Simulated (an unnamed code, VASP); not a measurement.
**BaO: VASP beside the unnamed code**

```
Ba O
1.0
     0.00000    2.68213    2.68213
     2.68213    0.00000    2.68213
     2.68213    2.68213    0.00000
Ba O
1 1
Direct
  0.00000 0.00000 0.00000
  0.50000 0.50000 0.50000
```

Change from the starting cell: hydrostatic strain -3.2%.

Alike in both runs: task single point; functional PBE; k mesh 8 × 8 × 8; occupations fermi-dirac, width 0.02 eV; no spin polarisation.

|  | VASP | unnamed code |
| --- | --- | --- |
| version | VASP 6.6.1 | unnamed code |
| potentials or method | VASP PAW PBE potentials, release 64 (Ba_sv, O) | plane waves, PAW |
| plane-wave cutoff (eV) | 600 | 420 |
| valence electrons in the cell | 16 | 16 |

```tsv
	VASP	unnamed code	unnamed code less VASP
gap on the k mesh at the Fermi level (eV)	1.59	1.67	+0.080
pressure (GPa)	12.8	10.3	-2.43
```

Neither program's run includes spin-orbit coupling.
